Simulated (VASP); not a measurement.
# GaN (Imm2) in VASP: single point with PBE

Aim: the single point of GaN with PBE.

All numbers are computed with VASP 6.6.1; they aren't measurements. Logs are shortened: lines on timing, memory, paths and dates and some standing lists are left out, and cuts for length are marked.

### Step 1. The cell of the first run

It takes space group Imm2 (No. 44, orthorhombic). Conventional cell: a = 3.187 Å, b = 3.187 Å, c = 4.507 Å, α = 90.00°, β = 90.00°, γ = 90.00°. Within 2.4 Å of Ga (site symmetry mm2) lie 4 N at 1.84 to 2.07 Å. Within 2.4 Å of N (site symmetry mm2) lie 4 Ga at 1.84 to 2.07 Å.

### Step 2. Single point, PBE

File INCAR:

```
SYSTEM = GaN
  ALGO = Normal
  EDIFF = 1E-7
  ENCUT = 520
  GGA = PE
  ISIF = 2
  ISMEAR = 0
  LASPH = .TRUE.
  LCHARG = .TRUE.
  LELF = .TRUE.
  LREAL = .FALSE.
  LVHAR = .TRUE.
  LWAVE = .FALSE.
  NBANDS = 16
  NELM = 60
  PREC = Accurate
  SIGMA = 0.01
```

File KPOINTS:

```
k-points
0
G
  8 8 8
  0 0 0
```

File POSCAR:

```
GaN
1.0
    0.0000000000      2.2535006100      2.2535006100
    2.2535006100      0.0000000000      2.2535006100
    2.2535006100      2.2535006100      0.0000000000
Ga N
1 1
Direct
    0.0000000000      0.0000000000      0.0000000000
    0.7056245949      0.7943754029      0.7056245949
```

Potentials or basis: VASP PAW PBE potentials, release 64 (Ga_d, N).

Run with:

```sh
$ cat potpaw_PBE.64/Ga_d/POTCAR potpaw_PBE.64/N/POTCAR > POTCAR
$ mpirun -np 1 vasp_std > vasp.out
```

OUTCAR:

```text
SYSTEM = GaN
   EDIFF = 1E-7
   ENCUT = 520
   GGA = PE
   ISIF = 2
   ISMEAR = 0
   LASPH = .TRUE.
   LREAL = .FALSE.
   NELM = 60
   PREC = Accurate

 ion  position               nearest neighbor table
   1  0.000  0.000  0.000-   2 1.84   2 1.84   2 2.07   2 2.07
   2  0.706  0.794  0.706-   1 1.84   1 1.84   1 2.07   1 2.07

  LATTYP: Found a face centered cubic cell.
 ALAT       =     4.5070012200

  Lattice vectors:

 A1 = (   0.0000000000,   2.2535006100,   2.2535006100)
 A2 = (   2.2535006100,   0.0000000000,   2.2535006100)
 A3 = (   2.2535006100,   2.2535006100,   0.0000000000)

Analysis of symmetry for initial positions (statically):
=====================================================================
 Subroutine PRICEL returns:
 Original cell was already a primitive cell.

 Routine SETGRP: Setting up the symmetry group for a
 face centered cubic supercell.

 Subroutine GETGRP returns: Found  4 space group operations
 (whereof  4 operations were pure point group operations)
 out of a pool of 48 trial point group operations.

The static configuration has the point symmetry C_2v.

Analysis of symmetry for dynamics (positions and initial velocities):
=====================================================================
 Subroutine PRICEL returns:
 Original cell was already a primitive cell.

 Routine SETGRP: Setting up the symmetry group for a
 face centered cubic supercell.

 Subroutine GETGRP returns: Found  4 space group operations
 (whereof  4 operations were pure point group operations)
 out of a pool of 48 trial point group operations.

The dynamic configuration has the point symmetry C_2v.

 Subroutine INISYM returns: Found  4 space group operations
 (whereof  4 operations are pure point group operations),
 and found     1 'primitive' translations

----------------------------------------------------------------------------------------

                                     Primitive cell

  volume of cell :      22.8877

  direct lattice vectors                    reciprocal lattice vectors
     0.000000000  2.253500610  2.253500610    -0.221877020  0.221877020  0.221877020
     2.253500610  0.000000000  2.253500610     0.221877020 -0.221877020  0.221877020
     2.253500610  2.253500610  0.000000000     0.221877020  0.221877020 -0.221877020

  length of vectors
     3.186931125  3.186931125  3.186931125     0.384302272  0.384302272  0.384302272

  position of ions in fractional coordinates (direct lattice)
     0.000000000  0.000000000  0.000000000
     0.705624595  0.794375403  0.705624595

  ion indices of the primitive-cell ions
   primitive index   ion index
                 1           1
                 2           2

----------------------------------------------------------------------------------------

 KPOINTS: k-points

Automatic generation of k-mesh.
 Grid dimensions read from file:
 generate k-points for:    8    8    8

 Generating k-lattice:

  Cartesian coordinates                     Fractional coordinates (reciprocal lattice)
    -0.027734628  0.027734628  0.027734628     0.125000000  0.000000000  0.000000000
     0.027734628 -0.027734628  0.027734628     0.000000000  0.125000000  0.000000000
     0.027734628  0.027734628 -0.027734628     0.000000000  0.000000000  0.125000000

  Length of vectors
     0.048037784  0.048037784  0.048037784

  Shift w.r.t. Gamma in fractional coordinates (k-lattice)
     0.000000000  0.000000000  0.000000000

 Subroutine IBZKPT returns following result:
 ===========================================

 Found     95 irreducible k-points:

 Following reciprocal coordinates:
            Coordinates               Weight
  0.000000  0.000000  0.000000      1.000000
  0.125000  0.000000  0.000000      4.000000
  0.000000  0.125000  0.000000      4.000000
  0.250000  0.000000  0.000000      4.000000
  0.000000  0.250000  0.000000      4.000000
  0.375000  0.000000  0.000000      4.000000
[... 16 lines left out ...]
  0.500000  0.375000  0.500000      4.000000
 -0.375000  0.125000  0.000000      8.000000
 [... further k-points ...]
   k-points           NKPTS =     95   k-points in BZ     NKDIM =     95   number of bands    NBANDS=     16
   number of dos      NEDOS =    301   number of ions     NIONS =      2
   total plane-waves  NPLWV =  13824
   dimension x,y,z NGX =    24 NGY =   24 NGZ =   24
   dimension x,y,z NGXF=    48 NGYF=   48 NGZF=   48
   ions per type =               1   1
   NGX,Y,Z   is equivalent  to a cutoff of  12.52, 12.52, 12.52 a.u.
   NGXF,Y,Z  is equivalent  to a cutoff of  25.04, 25.04, 25.04 a.u.
 SYSTEM =  GaN
   PREC   = accura    normal or accurate (medium, high low for compatibility)
   ISTART =      0    job   : 0-new  1-cont  2-samecut
   ICHARG =      2    charge: 1-file 2-atom 10-const
   ISPIN  =      1    spin polarized calculation?
   LNONCOLLINEAR =      F non collinear calculations
   LSORBIT =      F    spin-orbit coupling
   LASPH  =      T    aspherical Exc in radial PAW
   ENCUT  =  520.0 eV  38.22 Ry    6.18 a.u.   5.93  5.93  5.93*2*pi/ulx,y,z
   NELM   =     60;   NELMIN=  2; NELMDL= -5     # of ELM steps
   EDIFF  = 0.1E-06   stopping-criterion for ELM
   LREAL  =      F    real-space projection
   EDIFFG = 0.1E-05   stopping-criterion for IOM
   NSW    =      0    number of steps for IOM
   IBRION =     -1    ionic relax: 0-MD 1-quasi-New 2-CG
   NFREE  =      0    steps in history (QN), initial steepest desc. (CG)
   ISIF   =      2    stress and relaxation
   ISYM   =      2    0-nonsym 1-usesym 2-fastsym
   POTIM  = 0.5000    time-step for ionic-motion
   TEBEG  =    0.0;   TEEND  =   0.0 temperature during run
   PSTRESS=    0.0 pullay stress
   NELECT =      18.0000    total number of electrons
   NUPDOWN=      -1.0000    fix difference up-down
   EMIN   =  10.00;   EMAX   =-10.00  energy-range for DOS
   EFERMI =   0.00;   METHOD = LEGACY
   ISMEAR =     0;   SIGMA  =   0.01  broadening in eV -4-tet -1-fermi 0-gaus
   EFERMI_NEDOS =   21; number of points for ismear=-14 and -15
   IALGO  =     38    algorithm
   IMIX   =      4    mixing-type and parameters
     AMIX     =   0.40;   BMIX     =  1.00
     AMIX_MAG =   1.60;   BMIX_MAG =  1.00
  volume/ion in A,a.u.               =      11.44        77.23
  Fermi-wavevector in a.u.,A,eV,Ry     =   1.511117  2.855596 31.068543  2.283473
  Thomas-Fermi vector in A             =   2.621216
   LORBIT       =      0    0 simple, 1 ext, 2 COOP (PROOUT), +10 PAW based schemes
   GGA     = PE    functional components
   LHFCALC =     F    Hartree Fock is set to
   AEXX    =    0.0000 exact exchange contribution
   IVDW    =     0    specifies the selected vdW correction
   LEPSILON=     F    determine dielectric tensor
   LRPA    =     F    only Hartree local field effects (RPA)
 non-spin polarized calculation
 Gauss-broadening in eV      SIGMA  =   0.01
  energy-cutoff  :      520.00
  volume of cell :       22.89
 maximum number of plane-waves:       636
   NGX = 11   NGY = 11   NGZ = 11

 number of electron      18.0000004 magnetization

 Free energy of the ion-electron system (eV)
  ---------------------------------------------------
  ext. energy  EPLUGINS =         0.00000000
  ---------------------------------------------------
  free energy    TOTEN  =       -11.90409262 eV

  energy without entropy =      -11.90409262  energy(sigma->0) =      -11.90409262

 E-fermi :   5.6208     XC(G=0): -11.6659

 val. band max:        5.5447187611   @ k =   0.0000   0.0000   0.0000
 cond. band min:       7.0201895636   @ k =   0.0000   0.0000   0.0000
 fundamental gap:      1.4754708025
 Fermi energy:         5.6207691816

 k-point     1 :       0.0000    0.0000    0.0000
  band No.  band energies     occupation
      1     -10.7933      2.00000
      2      -8.2945      2.00000
      3      -8.1752      2.00000
      4      -8.1276      2.00000
      5      -7.9271      2.00000
      6      -7.9022      2.00000
[... 8 lines left out ...]
     15      23.5844      0.00000
     16      24.2097      0.00000

 k-point     2 :       0.1250    0.0000    0.0000
  band No.  band energies     occupation
      1     -10.6152      2.00000
      2      -8.2781      2.00000
      3      -8.1566      2.00000
      4      -8.0592      2.00000
      5      -7.9254      2.00000
      6      -7.9057      2.00000
[... 8 lines left out ...]
     15      22.3204      0.00000
     16      22.6749      0.00000

 k-point     3 :       0.0000    0.1250    0.0000
  band No.  band energies     occupation
      1     -10.6427      2.00000
      2      -8.2737      2.00000
      3      -8.1817      2.00000
      4      -8.0306      2.00000
      5      -7.9286      2.00000
      6      -7.9032      2.00000
[... 8 lines left out ...]
     15      22.6989      0.00000
     16      22.7202      0.00000

 k-point     4 :       0.2500    0.0000    0.0000
  band No.  band energies     occupation
      1     -10.2067      2.00000
      2      -8.2127      2.00000
      3      -8.1235      2.00000
      4      -7.9324      2.00000
      5      -7.9016      2.00000
      6      -7.7656      2.00000
[... 8 lines left out ...]
     15      21.8019      0.00000
     16      22.1073      0.00000
[... 324 lines left out ...]
 k-point    22 :       0.1250    0.0000    0.5000
  band No.  band energies     occupation
      1      -9.7770      2.00000
      2      -8.1480      2.00000
      3      -8.0795      2.00000
      4      -7.9170      2.00000
      5      -7.8560      2.00000
      6      -6.5195      2.00000
[... 8 lines left out ...]
     15      23.4662      0.00000
     16      25.4216      0.00000

 k-point    23 :       0.5000    0.3750    0.5000
  band No.  band energies     occupation
      1      -9.9211      2.00000
      2      -8.1586      2.00000
      3      -8.1447      2.00000
      4      -7.9222      2.00000
      5      -7.8649      2.00000
      6      -6.5482      2.00000
[... 8 lines left out ...]
     15      24.3673      0.00000
     16      25.3663      0.00000

 k-point    24 :      -0.3750    0.1250    0.0000
  band No.  band energies     occupation
      1      -9.8007      2.00000
      2      -8.1385      2.00000
      3      -8.1014      2.00000
      4      -7.9018      2.00000
      5      -7.8811      2.00000
      6      -6.7235      2.00000
[... 8 lines left out ...]
     15      22.7374      0.00000
     16      24.8715      0.00000

 [... further k-points ...]
[... 5 lines left out ...]
  --------------------------------------------------------------------------------------
  -------------------------------------------------------------------------------------
  Total        1.5137313      0.7526947      1.5137313      0.0000000      0.0000000     -1.7366552
  in kB      105.9635094     52.6897792    105.9635094      0.0000000      0.0000000   -121.5685276
  external PRESSURE =      88.2055993 kB  Pullay stress =       0.0000000 kB

 VOLUME and BASIS-vectors are now :
 -----------------------------------------------------------------------------
  energy-cutoff  :      520.00
  volume of cell :       22.89
      direct lattice vectors                 reciprocal lattice vectors
     0.000000000  2.253500610  2.253500610    -0.221877020  0.221877020  0.221877020
     2.253500610  0.000000000  2.253500610     0.221877020 -0.221877020  0.221877020
     2.253500610  2.253500610  0.000000000     0.221877020  0.221877020 -0.221877020

 POSITION                                       TOTAL-FORCE (eV/Angst)
 -----------------------------------------------------------------------------------
      0.00000      0.00000      0.00000         0.000000     -2.324497      0.000000
      3.38025      3.18025      3.38025         0.000000      2.324497      0.000000
 -----------------------------------------------------------------------------------
    total drift:                                0.000003      0.000208      0.000003

  FREE ENERGIE OF THE ION-ELECTRON SYSTEM (eV)
  ---------------------------------------------------
  free  energy   TOTEN  =       -11.9040926180 eV

  energy  without entropy=      -11.9040926180  energy(sigma->0) =      -11.90409262
```

It took 26 s on 1 thread of AMD EPYC 7R13 (Zen 3), shared host; peak memory 0.13 GiB.

Results:

* Free energy: -11.9041 eV
* Pressure: 8.8 GPa
* Largest force: 2.324 eV/Å
* Band gap on the k mesh: 1.48 eV, direct

Forces in eV/Å, atoms in the order of the input:
```
Ga   0.000 -2.324  0.000
N    0.000  2.324  0.000
```

Caveat: forces of over 1 eV/Å act on the atoms, so gaps and moduli don't describe the material at rest. Expect the measured gap to be larger: semilocal functionals such as PBE lack the derivative discontinuity.
